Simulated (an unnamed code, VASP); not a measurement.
## One calculation of Cd3N2, two programs

```
CELL_PARAMETERS angstrom
-2.22930 2.22930 5.39294
2.22930 -2.22930 5.39294
2.22930 2.22930 -5.39294
ATOMIC_POSITIONS crystal
Cd 0.17022 0.17022 0.00000
Cd 0.82978 0.82978 0.00000
Cd 0.50000 0.50000 0.00000
N 0.75000 0.25000 0.50000
N 0.25000 0.75000 0.50000
```

Alike in both runs: task relaxation of cell and atoms; functional PBE; k mesh 4 × 4 × 4; occupations gaussian, width 0.15 eV; no spin polarisation.

|  | VASP | unnamed code |
| --- | --- | --- |
| version | VASP 6.6.1 | unnamed code |
| potentials or method | VASP PAW PBE potentials, release 64 (Cd_sv_GW, N) | scalar-relativistic, plane waves, PAW |
| plane-wave cutoff (eV) | 700 | 420 |
| valence electrons in the cell | 70 | 70 |

```csv
,VASP,unnamed code,unnamed code less VASP
"gap on the k mesh at the Fermi level, each at its own relaxed structure (eV)",none,none,-
relaxed volume (Å³/atom),17.90,18.57,+0.664
relaxed length of the cell vector where the two differ most in proportion (Å),5.701,5.811,+0.1100
```

A gap of «none» marks a metal or a gap that the smearing closes.

The k mesh is coarse, so the values compare programs but aren't converged. Noted on VASP's run: the volume moved by over 15 %.

Time and hardware:

|  | VASP | unnamed code |
| --- | --- | --- |
| wall time | not given | 15 s |
| run on | 1 core | 1 thread |
| processor | AMD EPYC 9R45 (Zen 5) | Intel Xeon Platinum 8375C (Ice Lake) |
| launch command | `mpirun -np 1 vasp_std > vasp.out` | `dft run input.yaml --threads 1 --pin off --max-ram 2560MiB --backend cpu --events-out ev --progress --plain --runs-dir out` |

Each time is that of a single run on a host shared with other jobs, which can slow it. The unnamed code's time covers its whole relaxation, of 5 steps. The unnamed code was a development build.
